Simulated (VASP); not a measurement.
# CsCl (Fm-3m) in VASP: notebook, part 2 of 2

VASP 6.6.1. Earlier steps stand in the parts before.

### Step 3. Single point, PBE

INCAR

```
SYSTEM = CsCl
  PREC = Accurate
  ENCUT = 500
  EDIFF = 1E-6
  ISMEAR = 0
  SIGMA = 0.1
  LREAL = .False.
  LASPH = .True.
  NELM = 120
  ALGO = Normal
  ISIF = 2
  LWAVE = .False.
  LCHARG = .False.
  GGA = PE
  NBANDS = 15
  GGA_COMPAT = .False.
```

KPOINTS

```
Automatic mesh
0
Gamma
  1 1 1
  0 0 0
```

POSCAR

```
CsCl
1.0
    0.0000000000      3.5065508129      3.5065508129
    3.5065508129      0.0000000000      3.5065508129
    3.5065508129      3.5065508129      0.0000000000
Cs Cl
1 1
Direct
    0.0000000000      0.0000000000      0.0000000000
    0.5000000000      0.5000000000      0.5000000000
```

Potentials or basis: VASP PAW PBE potentials, release 64 (Cs_sv, Cl).

On the command line:

```sh
cat potpaw_PBE.64/Cs_sv/POTCAR potpaw_PBE.64/Cl/POTCAR > POTCAR
mpirun -np 1 vasp_gam > vasp.out
```

OUTCAR:

```text
SYSTEM = CsCl
   PREC = Accurate
   ENCUT = 500
   EDIFF = 1E-6
   ISMEAR = 0
   LREAL = .False.
   LASPH = .True.
   NELM = 120
   ISIF = 2
   GGA = PE

 ion  position               nearest neighbor table
   1  0.000  0.000  0.000-
   2  0.500  0.500  0.500-

  LATTYP: Found a face centered cubic cell.
 ALAT       =     7.0131016258

  Lattice vectors:

 A1 = (   0.0000000000,   3.5065508129,   3.5065508129)
 A2 = (   3.5065508129,   0.0000000000,   3.5065508129)
 A3 = (   3.5065508129,   3.5065508129,   0.0000000000)

Analysis of symmetry for initial positions (statically):
=====================================================================
 Subroutine PRICEL returns:
 Original cell was already a primitive cell.

 Routine SETGRP: Setting up the symmetry group for a
 face centered cubic supercell.

 Subroutine GETGRP returns: Found 48 space group operations
 (whereof 48 operations were pure point group operations)
 out of a pool of 48 trial point group operations.

The static configuration has the point symmetry O_h .

Analysis of symmetry for dynamics (positions and initial velocities):
=====================================================================
 Subroutine PRICEL returns:
 Original cell was already a primitive cell.

 Routine SETGRP: Setting up the symmetry group for a
 face centered cubic supercell.

 Subroutine GETGRP returns: Found 48 space group operations
 (whereof 48 operations were pure point group operations)
 out of a pool of 48 trial point group operations.

The dynamic configuration has the point symmetry O_h .

 Subroutine INISYM returns: Found 48 space group operations
 (whereof 48 operations are pure point group operations),
 and found     1 'primitive' translations

----------------------------------------------------------------------------------------

                                     Primitive cell

  volume of cell :      86.2324

  direct lattice vectors                    reciprocal lattice vectors
     0.000000000  3.506550813  3.506550813    -0.142590262  0.142590262  0.142590262
     3.506550813  0.000000000  3.506550813     0.142590262 -0.142590262  0.142590262
     3.506550813  3.506550813  0.000000000     0.142590262  0.142590262 -0.142590262

  length of vectors
     4.959011717  4.959011717  4.959011717     0.246973579  0.246973579  0.246973579

  position of ions in fractional coordinates (direct lattice)
     0.000000000  0.000000000  0.000000000
     0.500000000  0.500000000  0.500000000

  ion indices of the primitive-cell ions
   primitive index   ion index
                 1           1
                 2           2

----------------------------------------------------------------------------------------

 KPOINTS: Automatic mesh

Automatic generation of k-mesh.
 Grid dimensions read from file:
 generate k-points for:    1    1    1

 Generating k-lattice:

  Cartesian coordinates                     Fractional coordinates (reciprocal lattice)
    -0.142590262  0.142590262  0.142590262     1.000000000  0.000000000  0.000000000
     0.142590262 -0.142590262  0.142590262     0.000000000  1.000000000  0.000000000
     0.142590262  0.142590262 -0.142590262     0.000000000  0.000000000  1.000000000

  Length of vectors
     0.246973579  0.246973579  0.246973579

  Shift w.r.t. Gamma in fractional coordinates (k-lattice)
     0.000000000  0.000000000  0.000000000

 Subroutine IBZKPT returns following result:
 ===========================================

 Found      1 irreducible k-points:

 Following reciprocal coordinates:
            Coordinates               Weight
  0.000000  0.000000  0.000000      1.000000
   k-points           NKPTS =      1   k-points in BZ     NKDIM =      1   number of bands    NBANDS=     15
   number of dos      NEDOS =    301   number of ions     NIONS =      2
   total plane-waves  NPLWV =  46656
   dimension x,y,z NGX =    36 NGY =   36 NGZ =   36
   dimension x,y,z NGXF=    72 NGYF=   72 NGZF=   72
   ions per type =               1   1
   NGX,Y,Z   is equivalent  to a cutoff of  12.07, 12.07, 12.07 a.u.
   NGXF,Y,Z  is equivalent  to a cutoff of  24.14, 24.14, 24.14 a.u.
 SYSTEM =  CsCl
   PREC   = accura    normal or accurate (medium, high low for compatibility)
   ISTART =      0    job   : 0-new  1-cont  2-samecut
   ICHARG =      2    charge: 1-file 2-atom 10-const
   ISPIN  =      1    spin polarized calculation?
   LNONCOLLINEAR =      F non collinear calculations
   LSORBIT =      F    spin-orbit coupling
   LASPH  =      T    aspherical Exc in radial PAW
   ENCUT  =  500.0 eV  36.75 Ry    6.06 a.u.   9.04  9.04  9.04*2*pi/ulx,y,z
   NELM   =    120;   NELMIN=  2; NELMDL= -5     # of ELM steps
   EDIFF  = 0.1E-05   stopping-criterion for ELM
   LREAL  =      F    real-space projection
   EDIFFG = 0.1E-04   stopping-criterion for IOM
   NSW    =      0    number of steps for IOM
   IBRION =     -1    ionic relax: 0-MD 1-quasi-New 2-CG
   NFREE  =      0    steps in history (QN), initial steepest desc. (CG)
   ISIF   =      2    stress and relaxation
   ISYM   =      2    0-nonsym 1-usesym 2-fastsym
   POTIM  = 0.5000    time-step for ionic-motion
   TEBEG  =    0.0;   TEEND  =   0.0 temperature during run
   PSTRESS=    0.0 pullay stress
   NELECT =      16.0000    total number of electrons
   NUPDOWN=      -1.0000    fix difference up-down
   EMIN   =  10.00;   EMAX   =-10.00  energy-range for DOS
   EFERMI =   0.00;   METHOD = LEGACY
   ISMEAR =     0;   SIGMA  =   0.10  broadening in eV -4-tet -1-fermi 0-gaus
   EFERMI_NEDOS =   21; number of points for ismear=-14 and -15
   IALGO  =     38    algorithm
   IMIX   =      4    mixing-type and parameters
     AMIX     =   0.40;   BMIX     =  1.00
     AMIX_MAG =   1.60;   BMIX_MAG =  1.00
  volume/ion in A,a.u.               =      43.12       290.96
  Fermi-wavevector in a.u.,A,eV,Ry     =   0.933737  1.764508 11.862447  0.871865
  Thomas-Fermi vector in A             =   2.060470
   LORBIT       =      0    0 simple, 1 ext, 2 COOP (PROOUT), +10 PAW based schemes
   GGA     = PE    functional components
   LHFCALC =     F    Hartree Fock is set to
   AEXX    =    0.0000 exact exchange contribution
   IVDW    =     0    specifies the selected vdW correction
   LEPSILON=     F    determine dielectric tensor
   LRPA    =     F    only Hartree local field effects (RPA)
 non-spin polarized calculation
 Gauss-broadening in eV      SIGMA  =   0.10
  energy-cutoff  :      500.00
  volume of cell :       86.23
 maximum number of plane-waves:      1067
   NGX = 19   NGY = 19   NGZ = 19

 number of electron      15.9999999 magnetization

 Free energy of the ion-electron system (eV)
  ---------------------------------------------------
  ext. energy  EPLUGINS =         0.00000000
  ---------------------------------------------------
  free energy    TOTEN  =        -4.55192365 eV

  energy without entropy =       -4.55192365  energy(sigma->0) =       -4.55192365

 E-fermi :  -0.2803     XC(G=0):  -7.1002

 val. band max:       -0.8514583537   @ k =   0.0000   0.0000   0.0000
 cond. band min:       3.3941281397   @ k =   0.0000   0.0000   0.0000
 fundamental gap:      4.2455864934
 Fermi energy:        -0.2802798120

 k-point     1 :       0.0000    0.0000    0.0000
  band No.  band energies     occupation
      1     -20.4513      2.00000
      2     -12.5629      2.00000
      3      -7.1953      2.00000
      4      -7.1953      2.00000
      5      -7.1953      2.00000
      6      -0.8515      2.00000
      7      -0.8515      2.00000
      8      -0.8515      2.00000
      9       3.3941      0.00000
     10       5.5097      0.00000
     11       5.5097      0.00000
     12       5.5097      0.00000
     13       6.4952      0.00000
     14       6.4952      0.00000
     15       9.0623      0.00000

------------------------ aborting loop because EDIFF is reached ----------------------------------------

  FORCE on cell =-STRESS in cart. coord.  units (eV):
  Direction    XX          YY          ZZ          XY          YZ          ZX
  --------------------------------------------------------------------------------------
  -------------------------------------------------------------------------------------
  Total        4.3115472      4.3115472      4.3115472     -0.0000000     -0.0000000      0.0000000
  in kB       80.1075259     80.1075259     80.1075259     -0.0000000     -0.0000000      0.0000000
  external PRESSURE =      80.1075259 kB  Pullay stress =       0.0000000 kB

 VOLUME and BASIS-vectors are now :
 -----------------------------------------------------------------------------
  energy-cutoff  :      500.00
  volume of cell :       86.23
      direct lattice vectors                 reciprocal lattice vectors
     0.000000000  3.506550813  3.506550813    -0.142590262  0.142590262  0.142590262
     3.506550813  0.000000000  3.506550813     0.142590262 -0.142590262  0.142590262
     3.506550813  3.506550813  0.000000000     0.142590262  0.142590262 -0.142590262

 POSITION                                       TOTAL-FORCE (eV/Angst)
 -----------------------------------------------------------------------------------
      0.00000      0.00000      0.00000        -0.000000     -0.000000     -0.000000
      3.50655      3.50655      3.50655         0.000000      0.000000      0.000000
 -----------------------------------------------------------------------------------
    total drift:                                0.000000      0.000000      0.000000

  FREE ENERGIE OF THE ION-ELECTRON SYSTEM (eV)
  ---------------------------------------------------
  free  energy   TOTEN  =        -4.5519236494 eV

  energy  without entropy=       -4.5519236494  energy(sigma->0) =       -4.55192365
```

Run time: 4.5 s. Hardware: 1 thread of Intel Xeon 6975P-C (Granite Rapids), shared host; peak memory 0.19 GiB.

Results:

- Free energy: -4.5519 eV
- Pressure: 8.0 GPa
- Band gap on the k mesh: 4.25 eV

Caveat: the k points lie up to 1.55 Å⁻¹ apart; spin-orbit coupling is left out, which moves the levels of the heavy elements. A k mesh can miss the band edges.
